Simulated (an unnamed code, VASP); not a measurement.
## Two plane-wave programs on Bi

```
CELL_PARAMETERS angstrom
2.27901 -6.39650 0.00000
2.27901 6.39650 0.00000
0.00000 0.00000 4.99047
ATOMIC_POSITIONS crystal
Bi 0.11957 0.88043 0.96126
Bi 0.61957 0.38043 0.53874
Bi 0.88043 0.11957 0.03874
Bi 0.38043 0.61957 0.46126
```

Alike in both runs: functional PBE; k mesh 10 × 10 × 10; occupations gaussian, width 0.1 eV; no spin polarisation.

The unnamed code relaxed the structure, and its values are those at the end. VASP's run is a single point on that final structure, the one shown.

|  | VASP | unnamed code |
| --- | --- | --- |
| version | VASP 6.6.1 | unnamed code |
| potentials or method | VASP PAW PBE potentials, release 64 (Bi_d) | scalar-relativistic, plane waves, PAW |
| plane-wave cutoff (eV) | 520 | 420 |
| valence electrons in the cell | 60 | 60 |

|  | VASP | unnamed code | unnamed code less VASP |
| --- | --- | --- | --- |
| gap on the k mesh at the Fermi level (eV) | none | none | - |
| pressure (GPa) | -0.1 | 0.0 | +0.07 |
| rms of the force components (eV/Å) | 0.005 | 0.000 | -0.0049 |

A gap of «none» marks a metal or a gap that the smearing closes.

Neither program's run includes spin-orbit coupling.

How long it took:

- unnamed code: 244 s of wall time on 1 thread of a virtual AMD Turin (Zen 5), started by `dft run input.yaml --threads 1 --pin off --max-ram 2560MiB --backend cpu --events-out ev --progress --plain --runs-dir out`.

Each run was timed once on a shared host, so it is rough. The unnamed code's time covers its whole relaxation, of 7 steps. The unnamed code was a development build. These times show the scale of the cost.
